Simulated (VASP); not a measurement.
Here is a VASP 6.6.1 calculation.

File INCAR:

```
PREC     = Accurate       # precision mode
ENCUT    = 500            # plane-wave cutoff, eV
EDIFF    = 1E-6           # SCF threshold, eV
ISMEAR   = 0              # smearing method
SIGMA    = 0.02           # smearing width, eV
LREAL    = False          # projectors in reciprocal space
LASPH    = True           # aspherical terms in the spheres
NELM     = 120            # most SCF steps
ALGO     = Normal         # electronic algorithm
ISIF     = 2              # what is computed and relaxed
LWAVE    = False          # write WAVECAR
LCHARG   = False          # write CHGCAR
GGA      = PE             # functional
NBANDS   = 16             # bands
GGA_COMPAT= False
```

File KPOINTS:

```
Automatic mesh
0
Gamma
  10 10 10
```

File POSCAR:

```
ZnS
1.0
    0.0000000000      2.7218243610      2.7218243610
    2.7218243610      0.0000000000      2.7218243610
    2.7218243610      2.7218243610      0.0000000000
Zn S
1 1
Direct
    0.0000000000      0.0000000000      0.0000000000
    0.2500000000      0.2500000000      0.2500000000
```

Potentials or basis: VASP PAW PBE potentials, release 64 (Zn, S).

Command:

```sh
$ cat potpaw_PBE.64/Zn/POTCAR potpaw_PBE.64/S/POTCAR > POTCAR
$ mpirun -np 1 vasp_std > vasp.out
```

Predict the band gap on the k mesh.

2.02 eV.

Estimate the pressure.

0.1 GPa.

Time and hardware: the PBE single point behind this (2 atoms in its input) took 19 s on one MPI rank of Intel Xeon 8481C. The host was shared with other jobs.
